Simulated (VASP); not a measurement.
# Ti2As2Se (P4/mbm) in VASP: notebook, part 2 of 2

VASP 6.6.1. Earlier steps stand in the parts before.

## 3. Single point, PBE

This run uses another cell than the first one, of 17.35 Å³/atom.

INCAR reads:

```
SYSTEM = Ti2As2Se
  ALGO = Normal
  EDIFF = 1E-6
  ENCUT = 520
  GGA = PE
  ISIF = 2
  ISMEAR = 0
  LASPH = .True.
  LCHARG = .False.
  LREAL = .False.
  LWAVE = .False.
  NBANDS = 51
  NELM = 60
  PREC = Accurate
  SIGMA = 0.1
```

KPOINTS reads:

```
k-points
0
Gamma
  6 6 10
  0 0 0
```

POSCAR reads:

```
Ti2As2Se
1.0
    7.0815642912      0.0000000000      0.0000000000
    0.0000000000      7.0815642912      0.0000000000
    0.0000000000      0.0000000000      3.4606298643
Ti As Se
4 4 2
Direct
    0.1566322384      0.6566322384      0.0000000000
    0.6566322384      0.8433677616      0.0000000000
    0.8433677616      0.3433677616      0.0000000000
    0.3433677616      0.1566322384      0.0000000000
    0.3642037808      0.8642037808      0.5000000000
    0.8642037808      0.6357962192      0.5000000000
    0.1357962192      0.3642037808      0.5000000000
    0.6357962192      0.1357962192      0.5000000000
    0.5000000000      0.5000000000      0.0000000000
    0.0000000000      0.0000000000      0.0000000000
```

Potentials or basis: VASP PAW PBE potentials, release 64 (Ti_sv, As, Se).

The run is started by

```console
$ cat potpaw_PBE.64/Ti_sv/POTCAR potpaw_PBE.64/As/POTCAR potpaw_PBE.64/Se/POTCAR > POTCAR
$ mpirun -np 1 vasp_std > vasp.out
```

OUTCAR:

```text
SYSTEM = Ti2As2Se
   EDIFF = 1E-6
   ENCUT = 520
   GGA = PE
   ISIF = 2
   ISMEAR = 0
   LASPH = .True.
   LREAL = .False.
   NELM = 60
   PREC = Accurate

 ion  position               nearest neighbor table
   1  0.157  0.657  0.000-   9 2.67  10 2.67   6 2.70   7 2.70   6 2.70   7 2.70   5 2.70   5 2.70

   2  0.657  0.843  0.000-   9 2.67  10 2.67   5 2.70   8 2.70   5 2.70   8 2.70   6 2.70   6 2.70

   3  0.843  0.343  0.000-   9 2.67  10 2.67   6 2.70   7 2.70   6 2.70   7 2.70   8 2.70   8 2.70

   4  0.343  0.157  0.000-   9 2.67  10 2.67   5 2.70   8 2.70   5 2.70   8 2.70   7 2.70   7 2.70

   5  0.364  0.864  0.500-   2 2.70   4 2.70   2 2.70   4 2.70   1 2.70   1 2.70   8 2.72
   6  0.864  0.636  0.500-   1 2.70   3 2.70   1 2.70   3 2.70   2 2.70   2 2.70   7 2.72
   7  0.136  0.364  0.500-   1 2.70   3 2.70   1 2.70   3 2.70   4 2.70   4 2.70   6 2.72
   8  0.636  0.136  0.500-   2 2.70   4 2.70   2 2.70   4 2.70   3 2.70   3 2.70   5 2.72
   9  0.500  0.500  0.000-   1 2.67   2 2.67   3 2.67   4 2.67
  10  0.000  0.000  0.000-   1 2.67   2 2.67   3 2.67   4 2.67

  LATTYP: Found a simple tetragonal cell.
 ALAT       =     7.0815642912
 C/A-ratio  =     0.4886815571

  Lattice vectors:

 A1 = (   7.0815642912,   0.0000000000,   0.0000000000)
 A2 = (   0.0000000000,   7.0815642912,   0.0000000000)
 A3 = (   0.0000000000,   0.0000000000,   3.4606298643)

Analysis of symmetry for initial positions (statically):
=====================================================================
 Subroutine PRICEL returns:
 Original cell was already a primitive cell.

 Routine SETGRP: Setting up the symmetry group for a
 simple tetragonal supercell.

 Subroutine GETGRP returns: Found 16 space group operations
 (whereof  8 operations were pure point group operations)
 out of a pool of 16 trial point group operations.

The static configuration has the point symmetry C_4h.
 The point group associated with its full space group is D_4h.

Analysis of symmetry for dynamics (positions and initial velocities):
[... 153 lines left out ...]
   GGA     = PE    functional components
   LHFCALC =     F    Hartree Fock is set to
   AEXX    =    0.0000 exact exchange contribution
   IVDW    =     0    specifies the selected vdW correction
   LEPSILON=     F    determine dielectric tensor
   LRPA    =     F    only Hartree local field effects (RPA)
 non-spin polarized calculation
 Gauss-broadening in eV      SIGMA  =   0.10
  energy-cutoff  :      520.00
  volume of cell :      173.55
 maximum number of plane-waves:      4716
 NGX is ok and might be reduce to    54

 number of electron      79.9999984 magnetization

 Free energy of the ion-electron system (eV)
  ---------------------------------------------------
  ext. energy  EPLUGINS =         0.00000000
  ---------------------------------------------------
  free energy    TOTEN  =       -64.33087432 eV

  energy without entropy =      -64.29891461  energy(sigma->0) =      -64.31489447

 E-fermi :   7.7558     XC(G=0): -11.2399

 val. band max:        7.7537844477   @ k =   0.3333   0.1667   0.1000
 cond. band min:       7.7565163205   @ k =   0.3333   0.3333   0.1000
 fundamental gap:      0.0027318728
 Fermi energy:         7.7558409176

 k-point     1 :       0.0000    0.0000    0.0000
  band No.  band energies     occupation
      1     -49.5964      2.00000
      2     -49.5932      2.00000
      3     -49.5862      2.00000
      4     -49.5862      2.00000
      5     -25.9636      2.00000
      6     -25.9611      2.00000
[... 1285 lines left out ...]
     50       9.4990      0.00000
     51       9.8443      0.00000

 [... further k-points ...]
[... 5 lines left out ...]
  --------------------------------------------------------------------------------------
  -------------------------------------------------------------------------------------
  Total        0.1775729      0.1775729      0.1990057      0.0000000     -0.0000000      0.0000000
  in kB        1.6393579      1.6393579      1.8372261      0.0000000     -0.0000000      0.0000000
  external PRESSURE =       1.7053140 kB  Pullay stress =       0.0000000 kB

 VOLUME and BASIS-vectors are now :
 -----------------------------------------------------------------------------
  energy-cutoff  :      520.00
  volume of cell :      173.55
      direct lattice vectors                 reciprocal lattice vectors
     7.081564291  0.000000000  0.000000000     0.141211738  0.000000000  0.000000000
     0.000000000  7.081564291  0.000000000     0.000000000  0.141211738  0.000000000
     0.000000000  0.000000000  3.460629864     0.000000000  0.000000000  0.288964737

 POSITION                                       TOTAL-FORCE (eV/Angst)
 -----------------------------------------------------------------------------------
      1.10920      4.64998      0.00000         0.004116      0.004116      0.000000
      4.64998      5.97236      0.00000         0.004116     -0.004116      0.000000
      5.97236      2.43158      0.00000        -0.004116     -0.004116      0.000000
      2.43158      1.10920      0.00000        -0.004116      0.004116     -0.000000
      2.57913      6.11991      1.73031        -0.009727     -0.009727     -0.000000
      6.11991      4.50243      1.73031        -0.009727      0.009727      0.000000
      0.96165      2.57913      1.73031         0.009727     -0.009727     -0.000000
      4.50243      0.96165      1.73031         0.009727      0.009727      0.000000
      3.54078      3.54078      0.00000        -0.000000      0.000000      0.000000
      0.00000      0.00000      0.00000        -0.000000      0.000000      0.000000
 -----------------------------------------------------------------------------------
    total drift:                               -0.000000     -0.000000     -0.000000

  FREE ENERGIE OF THE ION-ELECTRON SYSTEM (eV)
  ---------------------------------------------------
  free  energy   TOTEN  =       -64.3308743201 eV

  energy  without entropy=      -64.2989146107  energy(sigma->0) =      -64.31489447
```

Wall time 11 min (1 thread of AMD EPYC (Zen 3), shared host); peak memory 0.53 GiB.

What came out:

```
Free energy            : -64.3309 eV
Pressure               : 0.2 GPa
Largest force          : 0.014 eV/Å
Band gap on the k mesh : zero (bands 40 and 41 overlap by 0.36 eV)
```

Forces on the atoms (eV/Å):
```
Ti   0.004  0.004  0.000
Ti   0.004 -0.004  0.000
Ti  -0.004 -0.004  0.000
Ti  -0.004  0.004  0.000
As  -0.010 -0.010  0.000
As  -0.010  0.010  0.000
As   0.010 -0.010  0.000
As   0.010  0.010  0.000
Se   0.000  0.000  0.000
Se   0.000  0.000  0.000
```

The gap in the log of VASP goes by the Fermi energy; the results here count the filled bands.